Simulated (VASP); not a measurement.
# MgI2 (P-3m1) in VASP: further runs

The runs below take MgI2 through single point, with PBE+D3(BJ).

All numbers are computed with VASP 6.6.1; they aren't measurements. Logs are shortened: lines on timing, memory, paths and dates and some standing lists are left out, and cuts for length are marked.

## 1. The cell of the first run

The structure is trigonal, space group P-3m1 (No. 164). Conventional cell: a = 4.034 Å, b = 4.034 Å, c = 6.512 Å, α = 90.00°, β = 90.00°, γ = 120.00°. Mg (site symmetry -3m) has 6 I at 2.87 Å within 3.8 Å. I (site symmetry 3m) has 3 Mg at 2.87 Å and 12 I at 3.93 to 4.08 Å within 4.1 Å.

## 2. Single point, PBE+D3(BJ) (30.59 Å³/atom)

Input file INCAR:

```
SYSTEM = MgI2
PREC     = Accurate       ! precision mode
ENCUT    = 600            ! plane-wave cutoff, eV
EDIFF    = 1E-6           ! SCF threshold, eV
ISMEAR   = 0              ! smearing method
SIGMA    = 0.02           ! smearing width, eV
LREAL    = .False.        ! projectors in reciprocal space
LASPH    = .True.         ! aspherical terms in the spheres
NELM     = 120            ! most SCF steps
ALGO     = Normal         ! electronic algorithm
ISIF     = 2              ! what is computed and relaxed
LWAVE    = .False.        ! write WAVECAR
LCHARG   = .False.        ! write CHGCAR
GGA      = PE             ! functional
IVDW     = 12             ! dispersion correction
NBANDS   = 15             ! bands
GGA_COMPAT= .False.
```

Input file KPOINTS:

```
Automatic mesh
0
Gamma
  6 6 4
  0 0 0
```

Input file POSCAR:

```
MgI2
1.0
    4.0342792087      0.0000000000      0.0000000000
   -2.0171396043      3.4937882807      0.0000000000
    0.0000000000      0.0000000000      6.5116230626
Mg I
1 2
Direct
    0.0000000000      0.0000000000      0.0000000000
    0.3333333333      0.6666666667      0.2572737391
    0.6666666667      0.3333333333      0.7427262609
```

Potentials or basis: VASP PAW PBE potentials, release 64 (Mg, I).

Command:

```
$ cat potpaw_PBE.64/Mg/POTCAR potpaw_PBE.64/I/POTCAR > POTCAR
$ mpirun -np 1 vasp_std > vasp.out
```

OUTCAR:

```text
SYSTEM = MgI2
   PREC = Accurate
   ENCUT = 600
   EDIFF = 1E-6
   ISMEAR = 0
   LREAL = .False.
   LASPH = .True.
   NELM = 120
   ISIF = 2
   GGA = PE
   IVDW = 12
 IVDW          = 12

 ion  position               nearest neighbor table
   1  0.000  0.000  0.000-   2 2.87   3 2.87   2 2.87   3 2.87   3 2.87   2 2.87
   2  0.333  0.667  0.257-   1 2.87   1 2.87   1 2.87
   3  0.667  0.333  0.743-   1 2.87   1 2.87   1 2.87

  LATTYP: Found a hexagonal cell.
 ALAT       =     4.0342792087
 C/A-ratio  =     1.6140734753

  Lattice vectors:

 A1 = (   4.0342792087,   0.0000000000,   0.0000000000)
 A2 = (  -2.0171396043,   3.4937882807,   0.0000000000)
 A3 = (   0.0000000000,   0.0000000000,   6.5116230626)

Analysis of symmetry for initial positions (statically):
=====================================================================
 Subroutine PRICEL returns:
 Original cell was already a primitive cell.

 Routine SETGRP: Setting up the symmetry group for a
 hexagonal supercell.

 Subroutine GETGRP returns: Found 12 space group operations
 (whereof 12 operations were pure point group operations)
 out of a pool of 24 trial point group operations.

The static configuration has the point symmetry D_3d.

Analysis of symmetry for dynamics (positions and initial velocities):
=====================================================================
 Subroutine PRICEL returns:
 Original cell was already a primitive cell.

 Routine SETGRP: Setting up the symmetry group for a
 hexagonal supercell.

 Subroutine GETGRP returns: Found 12 space group operations
 (whereof 12 operations were pure point group operations)
 out of a pool of 24 trial point group operations.

The dynamic configuration has the point symmetry D_3d.

 Subroutine INISYM returns: Found 12 space group operations
 (whereof 12 operations are pure point group operations),
 and found     1 'primitive' translations

----------------------------------------------------------------------------------------

                                     Primitive cell

  volume of cell :      91.7808

  direct lattice vectors                    reciprocal lattice vectors
     4.034279209  0.000000000  0.000000000     0.247875754  0.143111133  0.000000000
[... 94 lines left out ...]
   ISYM   =      2    0-nonsym 1-usesym 2-fastsym
   POTIM  = 0.5000    time-step for ionic-motion
   TEBEG  =    0.0;   TEEND  =   0.0 temperature during run
   PSTRESS=    0.0 pullay stress
   NELECT =      16.0000    total number of electrons
   NUPDOWN=      -1.0000    fix difference up-down
   EMIN   =  10.00;   EMAX   =-10.00  energy-range for DOS
   EFERMI =   0.00;   METHOD = LEGACY
   ISMEAR =     0;   SIGMA  =   0.02  broadening in eV -4-tet -1-fermi 0-gaus
   EFERMI_NEDOS =   21; number of points for ismear=-14 and -15
   IALGO  =     38    algorithm
   IMIX   =      4    mixing-type and parameters
     AMIX     =   0.40;   BMIX     =  1.00
     AMIX_MAG =   1.60;   BMIX_MAG =  1.00
  volume/ion in A,a.u.               =      30.59       206.46
  Fermi-wavevector in a.u.,A,eV,Ry     =   0.914529  1.728210 11.379418  0.836364
  Thomas-Fermi vector in A             =   2.039166
   LORBIT       =      0    0 simple, 1 ext, 2 COOP (PROOUT), +10 PAW based schemes
   GGA     = PE    functional components
   LHFCALC =     F    Hartree Fock is set to
   AEXX    =    0.0000 exact exchange contribution
   IVDW    =    12    specifies the selected vdW correction
   LEPSILON=     F    determine dielectric tensor
   LRPA    =     F    only Hartree local field effects (RPA)
 non-spin polarized calculation
 Gauss-broadening in eV      SIGMA  =   0.02
  energy-cutoff  :      600.00
  volume of cell :       91.78
 maximum number of plane-waves:      3090
   NGX = 17   NGY = 17   NGZ = 27

 number of electron      15.9999999 magnetization

 Free energy of the ion-electron system (eV)
  ---------------------------------------------------
  ext. energy  EPLUGINS =         0.00000000
  ---------------------------------------------------
  free energy    TOTEN  =        -7.53470805 eV

  energy without entropy =       -7.53470805  energy(sigma->0) =       -7.53470805

 E-fermi :   3.7179     XC(G=0):  -8.7369

 val. band max:        3.5706916458   @ k =   0.0000   0.0000   0.0000
 cond. band min:       6.9466022029   @ k =   0.5000  -0.0000   0.2500
 fundamental gap:      3.3759105571
 Fermi energy:         3.7179470966

 k-point     1 :       0.0000    0.0000    0.0000
  band No.  band energies     occupation
      1      -9.0686      2.00000
      2      -8.1325      2.00000
      3      -0.7096      2.00000
      4       2.9227      2.00000
      5       2.9227      2.00000
      6       3.4158      2.00000
      7       3.4158      2.00000
      8       3.5707      2.00000
      9       7.4066      0.00000
     10       8.2266      0.00000
     11      10.2891      0.00000
     12      10.2891      0.00000
     13      10.8768      0.00000
     14      11.6599      0.00000
[... 401 lines left out ...]
      2      -7.9416      2.00000
      3       0.0453      2.00000
      4       0.1998      2.00000
      5       0.1998      2.00000
      6       0.7535      2.00000
      7       2.8787      2.00000
      8       2.8787      2.00000
      9       8.4782      0.00000
     10       8.9498      0.00000
     11       8.9498      0.00000
     12      10.5244      0.00000
     13      11.9628      0.00000
     14      12.3022      0.00000
     15      12.4956      0.00000

------------------------ aborting loop because EDIFF is reached ----------------------------------------

 Edisp (eV)   -1.04041

 E8    (eV) :    -0.4652

  FORCE on cell =-STRESS in cart. coord.  units (eV):
  Direction    XX          YY          ZZ          XY          YZ          ZX
  --------------------------------------------------------------------------------------
  -------------------------------------------------------------------------------------
  Total       1.21212     1.21212     1.19015     0.00000    -0.00000     0.00000
  in kB      21.15953    21.15953    20.77587     0.00000    -0.00000     0.00000
  external pressure =       21.03 kB  Pullay stress =        0.00 kB

 VOLUME and BASIS-vectors are now :
 -----------------------------------------------------------------------------
  energy-cutoff  :      600.00
  volume of cell :       91.78
      direct lattice vectors                 reciprocal lattice vectors
     4.034279209  0.000000000  0.000000000     0.247875754  0.143111133  0.000000000
    -2.017139604  3.493788281  0.000000000     0.000000000  0.286222266  0.000000000
     0.000000000  0.000000000  6.511623063     0.000000000  0.000000000  0.153571543

 POSITION                                       TOTAL-FORCE (eV/Angst)
 -----------------------------------------------------------------------------------
      0.00000      0.00000      0.00000        -0.000000      0.000000      0.000000
     -0.00000      2.32919      1.67527        -0.000000      0.000000     -0.011900
      2.01714      1.16460      4.83635         0.000000      0.000000      0.011900
 -----------------------------------------------------------------------------------
    total drift:                               -0.000000      0.000000     -0.000000

  FREE ENERGIE OF THE ION-ELECTRON SYSTEM (eV)
  ---------------------------------------------------
  free  energy   TOTEN  =        -8.5751162925 eV

  energy  without entropy=       -8.5751162925  energy(sigma->0) =       -8.57511629
```

Wall time 28 s (1 thread of Intel Xeon 8481C, shared host); peak memory 0.25 GiB.

Results:

```
Free energy                : -8.5751 eV
Pressure                   : 2.1 GPa
Largest force              : 0.012 eV/Å
Band gap on the k mesh     : 3.38 eV (least direct gap 3.84 eV)
Dispersion energy per atom : -0.347 eV
```

Forces on the atoms (eV/Å):
```
Mg   0.000  0.000  0.000
I    0.000  0.000 -0.012
I    0.000  0.000  0.012
```

Levels at points of the mesh, in eV from the valence-band top:
```
           k point  band 4  band 5  band 6  band 7  band 8  band 9  band 10  band 11  band 12  band 13
(0.00, 0.00, 0.00)   -0.65   -0.65   -0.15   -0.15    0.00    3.84     4.66     6.72     6.72     7.31
(0.50, 0.00, 0.00)   -3.21   -2.50   -1.71   -1.35   -0.60    3.55     5.06     5.16     6.64     8.09
(0.00, 0.00, 0.50)   -2.12   -0.45   -0.45   -0.36   -0.36    4.85     4.93     6.42     6.42     7.56
(0.50, 0.00, 0.50)   -3.87   -1.37   -1.32   -1.13   -1.06    3.44     4.86     5.36     5.70     7.81
```

Caveat: spin-orbit coupling is left out, which moves the levels of the heavy elements. A k mesh can miss the band edges.

## 3. Single point, PBE+D3(BJ)

This run uses another cell than the first one, of 34.04 Å³/atom.

Input file INCAR:

```
ALGO = Normal
EDIFF = 1E-6
ENCUT = 600
GGA = PE
GGA_COMPAT = F
ISIF = 2
ISMEAR = 0
IVDW = 12
LASPH = T
LCHARG = F
LREAL = F
LWAVE = F
NBANDS = 15
NELM = 120
PREC = Accurate
SIGMA = 0.02
```

Input file KPOINTS:

```
k-points
0
Gamma
  6 6 4
```

Input file POSCAR:

```
MgI2
1.0
    4.1400000000      0.0000000000      0.0000000000
   -2.0700000000      3.5853451717      0.0000000000
    0.0000000000      0.0000000000      6.8800000000
Mg I
1 2
Direct
    0.0000000000      0.0000000000      0.0000000000
    0.3333333333      0.6666666667      0.2500000000
    0.6666666667      0.3333333333      0.7500000000
```

Potentials or basis: VASP PAW PBE potentials, release 64 (Mg, I).

Command:

```
$ cat potpaw_PBE.64/Mg/POTCAR potpaw_PBE.64/I/POTCAR > POTCAR
$ mpirun -np 1 vasp_std > vasp.out
```

Wall time 49 s (1 thread of Intel Xeon (Emerald Rapids), shared host); peak memory 0.27 GiB.

The run converged. Its results:

| Property | Result |
| --- | --- |
| Free energy | -8.6128 eV |
| Pressure | -0.9 GPa |
| Largest force | 0.257 eV/Å |
| Band gap on the k mesh | 3.47 eV (least direct gap 3.63 eV) |
| Dispersion energy per atom | -0.311 eV |

Forces on the atoms (eV/Å):
```
Mg   0.000  0.000  0.000
I    0.000  0.000 -0.257
I    0.000  0.000  0.257
```

Stress tensor (GPa, compression positive):
```
-0.78  0.00  0.00
 0.00 -0.78  0.00
 0.00  0.00 -1.27
```

Levels at points of the mesh, in eV from the valence-band top:
| k point | band 5 | band 6 | band 7 | band 8 | band 9 | band 10 | band 11 | band 12 |
| --- | --- | --- | --- | --- | --- | --- | --- | --- |
| (0.00, 0.00, 0.00) | -0.36 | -0.02 | 0.00 | 0.00 | 3.63 | 4.85 | 6.79 | 6.79 |
| (0.50, 0.00, 0.00) | -1.93 | -1.29 | -0.96 | -0.41 | 3.65 | 5.28 | 5.39 | 6.86 |
| (0.00, 0.00, 0.50) | -0.24 | -0.24 | -0.13 | -0.13 | 4.69 | 4.92 | 6.59 | 6.59 |
| (0.50, 0.00, 0.50) | -1.12 | -1.08 | -0.83 | -0.69 | 3.47 | 5.10 | 5.65 | 5.98 |

Caveat: spin-orbit coupling is left out, which moves the levels of the heavy elements. A k mesh can miss the band edges.
